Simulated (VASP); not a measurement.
Runs of VASP 6.6.1 on PtSe2. The structure is trigonal, space group P-3m1 (No. 164). The conventional cell has a = 3.724 Å, b = 3.724 Å, c = 5.062 Å, α = 90.00°, β = 90.00°, γ = 120.00°. Pt (site symmetry -3m) has 6 Se at 2.49 Å within 3.3 Å. Se (site symmetry 3m) has 3 Pt at 2.49 Å and 6 Se at 3.32 Å within 3.4 Å. 

| task | level | cell | k mesh | cutoff (eV) | smearing | grid for exact exchange (PRECFOCK) | share of exact exchange | screening parameter | second try | gap on the mesh (eV) | pressure (GPa) | largest force (eV/Å) |
| --- | --- | --- | --- | --- | --- | --- | --- | --- | --- | --- | --- | --- |
| single point | PBE-based screened hybrid with 40 % exact exchange | as given | 4 × 4 × 3 | 520 | fermi-dirac 0.05 eV | Normal | 0.4 | 0.2 1/Å | - | 0.05 | -0.5 | 0.22 |
| single point | PBE-based screened hybrid with 25 % exact exchange | as given | 5 × 5 × 3 | 400 | fermi-dirac 0.05 eV | Normal | 0.25 | 0.3 1/Å | - | 0.08 | (a) | 0.11 |
| single point | PBE | as given | 8 × 8 × 5 | 500 | gaussian 0.019 eV | - | - | - | - | none | (b) | 0.57 |
| single point | PBE-based screened hybrid with 25 % exact exchange | as given | 4 × 4 × 3 | 520 | fermi-dirac 0.05 eV | Normal | 0.25 | 0.2 1/Å | - | none | 2.2 | 0.06 |
| relaxation of cell and atoms | b88 exchange, pbe correlation | relaxed | 8 × 8 × 5 | 500 | fermi-dirac 0.05 eV | - | - | - | crashed | 1.21 | 0.0 | - |

Alike in all rows: potentials or basis VASP PAW PBE potentials, release 64 (Pt, Se); no spin polarisation.

Task: Estimate the missing entries.

Result: (a) 2.9; (b) 7.3.

Caveats: some runs use coarse meshes; spin-orbit coupling is left out, which moves the levels of the heavy elements; the PAW data sets were made with another functional, which shifts forces and pressure a little (at least some runs); the smearing spreads over this small gap (at least some runs); the cell stands under pressure (at least some runs).

A k mesh can miss the band edges, and the runs leave out spin-orbit coupling on Pt, Se.

A gap of «none» marks levels without a gap at the run's occupations.

Time and hardware: 5 timed runs behind this (inputs of 3 atoms) took 35 s to 14 min of wall time each (median 10 min), on 1 to 4 MPI ranks of various AMD EPYC and Intel Xeon processors. Of these: PBE single point, 35 s on one MPI rank. Launch command of the longest: `mpirun -np 4 vasp_std > vasp.out`. The hosts were shared, so the times are rough.
